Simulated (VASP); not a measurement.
Set up this calculation in VASP 6.6.1, as the native input.

```
Task                   : single point
Functional             : PBEsol
Potentials or basis    : VASP PAW PBE potentials, release 64 (Sr_sv, O, Ti_sv)
Cutoff                 : 600 eV
k mesh                 : 8 × 8 × 8
Occupations            : gaussian, width 0.02 eV
Spin                   : no spin polarisation
Dipole correction      : no
Further INCAR settings : ALGO = Normal; EDIFF = 1e-06; NBANDS = 28
```

The structure of SrTiO3 lies in POSCAR:

```
SrTiO3
1.0
    4.1063486235      0.0000000000      0.0000000000
    0.0000000000      4.1063486235      0.0000000000
    0.0000000000      0.0000000000      3.7859540504
Sr O Ti
1 3 1
Direct
    0.0000000000      0.0000000000      0.0000000000
    0.5000000000      0.5000000000      0.0000000000
    0.0000000000      0.5000000000      0.5000000000
    0.5000000000      0.0000000000      0.5000000000
    0.5000000000      0.5000000000      0.5000000000
```

One way to write it, as run:

INCAR

```
  PREC = Accurate
  ENCUT = 600
  EDIFF = 1E-6
  ISMEAR = 0
  SIGMA = 0.02
  LREAL = F
  LASPH = T
  NELM = 120
  ALGO = Normal
  ISIF = 2
  LWAVE = F
  LCHARG = F
  GGA = PS
  NBANDS = 28
  GGA_COMPAT = F
```

KPOINTS

```
regular mesh
0
Gamma
  8 8 8
```

Potentials or basis: VASP PAW PBE potentials, release 64 (Sr_sv, O, Ti_sv).

The run is started by

```bash
$ cat potpaw_PBE.64/Sr_sv/POTCAR potpaw_PBE.64/O/POTCAR potpaw_PBE.64/Ti_sv/POTCAR > POTCAR
$ mpirun -np 1 vasp_std > vasp.out
```

Results of the run:

| Item | Value |
| --- | --- |
| Pressure | -10.4 GPa |
| Band gap on the k mesh | 1.59 eV (least direct gap 1.95 eV) |

Caveat: the stress differs along the axes, from -16 to 1 GPa; the PAW data sets were made with another functional, which shifts forces and pressure a little.

Run time: 2.2 min on 1 thread of Intel(R) Xeon(R) Processor (Emerald Rapids), on a shared host, peak memory 0.31 GiB.
